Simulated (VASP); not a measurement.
# AgPt3 in VASP: a series of runs

AgPt3 is run at these levels: LDA; tasks: electric field gradients.

Everything below comes from runs of VASP 6.6.1. Logs are shortened: lines on timing, memory, paths and dates and some standing lists are left out, and cuts for length are marked.

## 1. The cell of the first run

It takes space group Pm-3m (No. 221, cubic). Conventional cell: a = 3.913 Å, b = 3.913 Å, c = 3.913 Å, α = 90.00°, β = 90.00°, γ = 90.00°. Within 3.6 Å of Ag (site symmetry m-3m) lie 12 Pt at 2.77 Å. Within 3.6 Å of Pt (site symmetry 4/mmm) lie 4 Ag at 2.77 Å and 8 Pt at 2.77 Å.

## 2. Electric field gradients, LDA (14.98 Å³/atom)

File INCAR:

```
ALGO = Normal
EDIFF = 1E-8
ENCUT = 470
GGA_COMPAT = False
ISIF = 2
ISMEAR = -1
LASPH = True
LCHARG = False
LEFG = True
LREAL = False
LWAVE = False
NBANDS = 44
NELM = 120
PREC = Accurate
SIGMA = 0.08
```

File KPOINTS:

```
k-points
0
Gamma
  9 9 9
```

File POSCAR:

```
AgPt3
1.0
    3.9129569058      0.0000000000      0.0000000000
    0.0000000000      3.9129569058      0.0000000000
    0.0000000000      0.0000000000      3.9129569058
Ag Pt
1 3
Direct
    0.0000000000      0.0000000000      0.0000000000
    0.0000000000      0.5000000000      0.5000000000
    0.5000000000      0.0000000000      0.5000000000
    0.5000000000      0.5000000000      0.0000000000
```

Potentials or basis: VASP PAW LDA potentials, release 64 (Ag_sv_GW, Pt_sv_GW).

Started as:

```bash
$ cat potpaw_LDA.64/Ag_sv_GW/POTCAR potpaw_LDA.64/Pt_sv_GW/POTCAR > POTCAR
$ mpirun -np 1 vasp_std > vasp.out
```

OUTCAR:

```text
EDIFF = 1E-8
   ENCUT = 470
   ISIF = 2
   ISMEAR = -1
   LASPH = True
   LREAL = False
   NELM = 120
   PREC = Accurate

 ion  position               nearest neighbor table
   1  0.000  0.000  0.000-   2 2.77   3 2.77   4 2.77   2 2.77   3 2.77   2 2.77   4 2.77   2 2.77
                             3 2.77   4 2.77   3 2.77   4 2.77
   2  0.000  0.500  0.500-   1 2.77   3 2.77   4 2.77   1 2.77   4 2.77   1 2.77   3 2.77   1 2.77
                             3 2.77   4 2.77   4 2.77   3 2.77
   3  0.500  0.000  0.500-   1 2.77   2 2.77   4 2.77   1 2.77   4 2.77   2 2.77   4 2.77   4 2.77
                             1 2.77   2 2.77   1 2.77   2 2.77
   4  0.500  0.500  0.000-   1 2.77   2 2.77   3 2.77   2 2.77   3 2.77   1 2.77   3 2.77   3 2.77
                             1 2.77   2 2.77   2 2.77   1 2.77

  LATTYP: Found a simple cubic cell.
 ALAT       =     3.9129569058

  Lattice vectors:

 A1 = (   3.9129569058,   0.0000000000,   0.0000000000)
 A2 = (   0.0000000000,   3.9129569058,   0.0000000000)
 A3 = (   0.0000000000,   0.0000000000,   3.9129569058)

Analysis of symmetry for initial positions (statically):
=====================================================================
 Subroutine PRICEL returns:
 Original cell was already a primitive cell.

 Routine SETGRP: Setting up the symmetry group for a
 simple cubic supercell.

 Subroutine GETGRP returns: Found 48 space group operations
 (whereof 48 operations were pure point group operations)
 out of a pool of 48 trial point group operations.

The static configuration has the point symmetry O_h .

Analysis of symmetry for dynamics (positions and initial velocities):
=====================================================================
 Subroutine PRICEL returns:
 Original cell was already a primitive cell.

 Routine SETGRP: Setting up the symmetry group for a
 simple cubic supercell.

 Subroutine GETGRP returns: Found 48 space group operations
 (whereof 48 operations were pure point group operations)
 out of a pool of 48 trial point group operations.

The dynamic configuration has the point symmetry O_h .

 Subroutine INISYM returns: Found 48 space group operations
 (whereof 48 operations are pure point group operations),
 and found     1 'primitive' translations

----------------------------------------------------------------------------------------

                                     Primitive cell

  volume of cell :      59.9122

  direct lattice vectors                    reciprocal lattice vectors
     3.912956906  0.000000000  0.000000000     0.255561210  0.000000000  0.000000000
     0.000000000  3.912956906  0.000000000     0.000000000  0.255561210  0.000000000
     0.000000000  0.000000000  3.912956906     0.000000000  0.000000000  0.255561210

  length of vectors
     3.912956906  3.912956906  3.912956906     0.255561210  0.255561210  0.255561210

  position of ions in fractional coordinates (direct lattice)
     0.000000000  0.000000000  0.000000000
     0.000000000  0.500000000  0.500000000
     0.500000000  0.000000000  0.500000000
     0.500000000  0.500000000  0.000000000

  ion indices of the primitive-cell ions
   primitive index   ion index
                 1           1
                 2           2
                 3           3
                 4           4

----------------------------------------------------------------------------------------

 KPOINTS: k-points

Automatic generation of k-mesh.
 Grid dimensions read from file:
 generate k-points for:    9    9    9

 Generating k-lattice:

  Cartesian coordinates                     Fractional coordinates (reciprocal lattice)
     0.028395690  0.000000000  0.000000000     0.111111111  0.000000000  0.000000000
     0.000000000  0.028395690  0.000000000     0.000000000  0.111111111  0.000000000
     0.000000000  0.000000000  0.028395690     0.000000000  0.000000000  0.111111111

  Length of vectors
     0.028395690  0.028395690  0.028395690

  Shift w.r.t. Gamma in fractional coordinates (k-lattice)
[... 42 lines left out ...]
 SYSTEM =  unknown system
   PREC   = accura    normal or accurate (medium, high low for compatibility)
   ISTART =      0    job   : 0-new  1-cont  2-samecut
   ICHARG =      2    charge: 1-file 2-atom 10-const
   ISPIN  =      1    spin polarized calculation?
   LNONCOLLINEAR =      F non collinear calculations
   LSORBIT =      F    spin-orbit coupling
   LASPH  =      T    aspherical Exc in radial PAW
   ENCUT  =  470.0 eV  34.54 Ry    5.88 a.u.   6.92  6.92  6.92*2*pi/ulx,y,z
   NELM   =    120;   NELMIN=  2; NELMDL= -5     # of ELM steps
   EDIFF  = 0.1E-07   stopping-criterion for ELM
   LREAL  =      F    real-space projection
   EDIFFG = 0.1E-06   stopping-criterion for IOM
   NSW    =      0    number of steps for IOM
   IBRION =     -1    ionic relax: 0-MD 1-quasi-New 2-CG
   NFREE  =      0    steps in history (QN), initial steepest desc. (CG)
   ISIF   =      2    stress and relaxation
   ISYM   =      2    0-nonsym 1-usesym 2-fastsym
   POTIM  = 0.5000    time-step for ionic-motion
   TEBEG  =    0.0;   TEEND  =   0.0 temperature during run
   PSTRESS=    0.0 pullay stress
   NELECT =      73.0000    total number of electrons
   NUPDOWN=      -1.0000    fix difference up-down
   EMIN   =  10.00;   EMAX   =-10.00  energy-range for DOS
   EFERMI =   0.00;   METHOD = LEGACY
   ISMEAR =    -1;   SIGMA  =   0.08  broadening in eV -4-tet -1-fermi 0-gaus
   EFERMI_NEDOS =   21; number of points for ismear=-14 and -15
   IALGO  =     38    algorithm
   IMIX   =      4    mixing-type and parameters
     AMIX     =   0.40;   BMIX     =  1.00
     AMIX_MAG =   1.60;   BMIX_MAG =  1.00
  volume/ion in A,a.u.               =      14.98       101.08
  Fermi-wavevector in a.u.,A,eV,Ry     =   1.748547  3.304275 41.598693  3.057418
  Thomas-Fermi vector in A             =   2.819633
   LORBIT       =      0    0 simple, 1 ext, 2 COOP (PROOUT), +10 PAW based schemes
   GGA     = CA    functional components
   LHFCALC =     F    Hartree Fock is set to
   AEXX    =    0.0000 exact exchange contribution
   IVDW    =     0    specifies the selected vdW correction
   LEPSILON=     F    determine dielectric tensor
   LRPA    =     F    only Hartree local field effects (RPA)
 non-spin polarized calculation
  energy-cutoff  :      470.00
  volume of cell :       59.91
 maximum number of plane-waves:      1409
 NGX is ok and might be reduce to    28

 number of electron      73.0000034 magnetization

 Free energy of the ion-electron system (eV)
  ---------------------------------------------------
  ext. energy  EPLUGINS =         0.00000000
  ---------------------------------------------------
  free energy    TOTEN  =       -23.60403349 eV

  energy without entropy =      -23.53230134  energy(sigma->0) =      -23.56816742

 E-fermi :   9.8145     XC(G=0): -14.2536

 val. band max:        9.7641473604   @ k =   0.4444   0.3333   0.2222
 cond. band min:       9.8191940918   @ k =   0.4444   0.2222   0.1111
 fundamental gap:      0.0550467314
 Fermi energy:         9.8144874689

 k-point     1 :       0.0000    0.0000    0.0000
  band No.  band energies     occupation
      1     -88.1198      2.00000
      2     -88.0854      2.00000
      3     -88.0854      2.00000
      4     -81.4384      2.00000
      5     -45.2166      2.00000
      6     -45.2166      2.00000
[... 1117 lines left out ...]
     43      20.6609      0.00000
     44      21.7812      0.00000

 [... further k-points ...]

------------------------ aborting loop because EDIFF is reached ----------------------------------------

  FORCE on cell =-STRESS in cart. coord.  units (eV):
  Direction    XX          YY          ZZ          XY          YZ          ZX
  --------------------------------------------------------------------------------------
  -------------------------------------------------------------------------------------
  Total       -1.3776433     -1.3776433     -1.3776433      0.0000000      0.0000000     -0.0000000
  in kB      -36.8410655    -36.8410655    -36.8410655      0.0000000      0.0000000     -0.0000000
  external PRESSURE =     -36.8410655 kB  Pullay stress =       0.0000000 kB

 VOLUME and BASIS-vectors are now :
 -----------------------------------------------------------------------------
  energy-cutoff  :      470.00
  volume of cell :       59.91
      direct lattice vectors                 reciprocal lattice vectors
     3.912956906  0.000000000  0.000000000     0.255561210  0.000000000  0.000000000
     0.000000000  3.912956906  0.000000000     0.000000000  0.255561210  0.000000000
     0.000000000  0.000000000  3.912956906     0.000000000  0.000000000  0.255561210

 POSITION                                       TOTAL-FORCE (eV/Angst)
 -----------------------------------------------------------------------------------
      0.00000      0.00000      0.00000         0.000000      0.000000      0.000000
      0.00000      1.95648      1.95648         0.000000      0.000000      0.000000
      1.95648      0.00000      1.95648         0.000000      0.000000      0.000000
      1.95648      1.95648      0.00000         0.000000      0.000000      0.000000
 -----------------------------------------------------------------------------------
    total drift:                                0.000000      0.000000      0.000000

  FREE ENERGIE OF THE ION-ELECTRON SYSTEM (eV)
  ---------------------------------------------------
  free  energy   TOTEN  =       -23.6040334911 eV

  energy  without entropy=      -23.5323013405  energy(sigma->0) =      -23.56816742

 Electric field gradients (V/A^2)
---------------------------------------------------------------------
 ion       V_xx      V_yy      V_zz      V_xy      V_xz      V_yz
---------------------------------------------------------------------
   1      -0.000     0.000     0.000    -0.000    -0.000    -0.000
   2     -19.706     9.853     9.853    -0.000    -0.000     0.000
   3       9.853   -19.706     9.853    -0.000     0.000     0.000
   4       9.853     9.853   -19.706    -0.000    -0.000    -0.000
---------------------------------------------------------------------

 Electric field gradients after diagonalization (V/A^2)
 (convention: |V_zz| > |V_xx| > |V_yy|)
----------------------------------------------------------------------
 ion       V_xx      V_yy      V_zz     asymmetry (V_yy - V_xx)/ V_zz
----------------------------------------------------------------------
   1      -0.000     0.000     0.000       0.096
   2       9.853     9.853   -19.706       0.000
   3       9.853     9.853   -19.706       0.000
   4       9.853     9.853   -19.706       0.000
----------------------------------------------------------------------

           NMR quadrupolar parameters

 Cq : quadrupolar parameter    Cq=e*Q*V_zz/h
 eta: asymmetry parameters     (V_yy - V_xx)/ V_zz
 Q  : nuclear electric quadrupole moment in mb (millibarn)
----------------------------------------------------------------------
 ion       Cq(MHz)       eta       Q (mb)
----------------------------------------------------------------------
   1       0.000       0.096       1.000
   2      -0.048       0.000       1.000
   3      -0.048       0.000       1.000
   4      -0.048       0.000       1.000
----------------------------------------------------------------------
```

Run time: 42 s. Hardware: 1 thread of Intel Xeon 6975P-C (Granite Rapids), shared host; peak memory 0.2 GiB.

Results:

| Property | Result |
| --- | --- |
| Free energy | -23.6040 eV |
| Pressure | -3.7 GPa |
| Band gap on the k mesh | zero (an odd number of electrons rules out a gap without spin polarisation) |
| Largest electric field gradient by atom | Ag -0.0; Pt -19.7 V/Å² |

Levels at points of the mesh, in eV from the Fermi level:
```
           k point  band 33  band 34  band 35  band 36  band 37  band 38  band 39  band 40
(0.00, 0.00, 0.00)    -0.41     0.31     0.74     0.74     0.74     1.99     1.99     1.99
```

Electric field gradients, principal values (V/Å²):
```
atom  least  middle  greatest (by size)
1 Ag  0.000   0.000               0.000
2 Pt  9.853   9.853             -19.706
3 Pt  9.853   9.853             -19.706
4 Pt  9.853   9.853             -19.706
```

Caveat: the cell stands under tension; without QUAD_EFG the Cq values of the log hold for a quadrupole moment of 1 mb, not for the nuclei; spin-orbit coupling is left out, which moves the levels of the heavy elements.

## 3. Electric field gradients, LDA (equal xy, yz and zx shear strains of +1 %)

File INCAR:

```
SYSTEM = AgPt3
  PREC = Accurate
  ENCUT = 470
  EDIFF = 1E-8
  ISMEAR = -1
  SIGMA = 0.08
  LREAL = .False.
  LASPH = .True.
  NELM = 120
  ALGO = Normal
  ISIF = 2
  LWAVE = .False.
  LCHARG = .False.
  LEFG = .True.
  NBANDS = 44
  GGA_COMPAT = .False.
```

File KPOINTS:

```
Automatic mesh
0
Gamma
  9 9 9
  0 0 0
```

File POSCAR:

```
AgPt3
1.0
    3.9000000000      0.0195000000      0.0195000000
    0.0195000000      3.9000000000      0.0195000000
    0.0195000000      0.0195000000      3.9000000000
Ag Pt
1 3
Direct
    0.0000000000      0.0000000000      0.0000000000
    0.0000000000      0.5000000000      0.5000000000
    0.5000000000      0.0000000000      0.5000000000
    0.5000000000      0.5000000000      0.0000000000
```

Potentials or basis: VASP PAW LDA potentials, release 64 (Ag_sv_GW, Pt_sv_GW).

Started as:

```bash
$ cat potpaw_LDA.64/Ag_sv_GW/POTCAR potpaw_LDA.64/Pt_sv_GW/POTCAR > POTCAR
$ mpirun -np 1 vasp_std > vasp.out
```

OUTCAR:

```text
SYSTEM = AgPt3
   PREC = Accurate
   ENCUT = 470
   EDIFF = 1E-8
   ISMEAR = -1
   LREAL = .False.
   LASPH = .True.
   NELM = 120
   ISIF = 2

 ion  position               nearest neighbor table
   1  0.000  0.000  0.000-   2 2.74   3 2.74   2 2.74   4 2.74   3 2.74   4 2.74   2 2.77   2 2.77
                             3 2.77   4 2.77   3 2.77   4 2.77
   2  0.000  0.500  0.500-   1 2.74   4 2.74   1 2.74   3 2.74   3 2.74   4 2.74   1 2.77   1 2.77
                             3 2.77   4 2.77   4 2.77   3 2.77
   3  0.500  0.000  0.500-   1 2.74   4 2.74   2 2.74   4 2.74   1 2.74   2 2.74   1 2.77   4 2.77
                             2 2.77   4 2.77   1 2.77   2 2.77
   4  0.500  0.500  0.000-   2 2.74   3 2.74   1 2.74   3 2.74   1 2.74   2 2.74   1 2.77   3 2.77
                             2 2.77   3 2.77   2 2.77   1 2.77

  LATTYP: Found a trigonal (rhomboedric) cell.
[... 1361 lines left out ...]
   1      -0.000    -0.000    -0.000     2.166     2.166     2.166
   2     -20.599    10.299    10.299     4.710     4.710     2.814
   3      10.299   -20.599    10.299     4.710     2.814     4.710
   4      10.299    10.299   -20.599     2.814     4.710     4.710
---------------------------------------------------------------------

 Electric field gradients after diagonalization (V/A^2)
 (convention: |V_zz| > |V_xx| > |V_yy|)
----------------------------------------------------------------------
 ion       V_xx      V_yy      V_zz     asymmetry (V_yy - V_xx)/ V_zz
----------------------------------------------------------------------
   1      -2.166    -2.166     4.332       0.000
   2      14.382     7.485   -21.867       0.315
   3      14.382     7.485   -21.867       0.315
   4      14.382     7.485   -21.867       0.315
----------------------------------------------------------------------

           NMR quadrupolar parameters

 Cq : quadrupolar parameter    Cq=e*Q*V_zz/h
 eta: asymmetry parameters     (V_yy - V_xx)/ V_zz
 Q  : nuclear electric quadrupole moment in mb (millibarn)
----------------------------------------------------------------------
 ion       Cq(MHz)       eta       Q (mb)
----------------------------------------------------------------------
   1       0.010       0.000       1.000
   2      -0.053       0.315       1.000
   3      -0.053       0.315       1.000
   4      -0.053       0.315       1.000
----------------------------------------------------------------------
```

Wall time 2.9 min (1 thread of Intel Xeon 6975P-C (Granite Rapids), shared host); peak memory 0.29 GiB.

What came out:

```yaml
Free_energy: -23.5899 eV
Pressure: -1.0 GPa
Band_gap_on_the_k_mesh: zero (an odd number of electrons rules out a gap without spin polarisation)
Largest_electric_field_gradient_by_atom: Ag +4.3; Pt -21.9 V/Å²
```

Stress tensor (GPa, compression positive):
```
-0.97 -1.12 -1.12
-1.12 -0.97 -1.12
-1.12 -1.12 -0.97
```

Electric field gradients, principal values (V/Å²):
```
atom   least  middle  greatest (by size)
1 Ag  -2.166  -2.166               4.332
2 Pt   7.485  14.382             -21.867
3 Pt   7.485  14.382             -21.867
4 Pt   7.485  14.382             -21.867
```

Caveat: the cell differs from its parent crystal (equal xy, yz and zx shear strains of +1 %); without QUAD_EFG the Cq values of the log hold for a quadrupole moment of 1 mb, not for the nuclei; spin-orbit coupling is left out, which moves the levels of the heavy elements.

[end of part 1 of 2]

The gap in the log of VASP goes by the Fermi energy; the results here count the filled bands.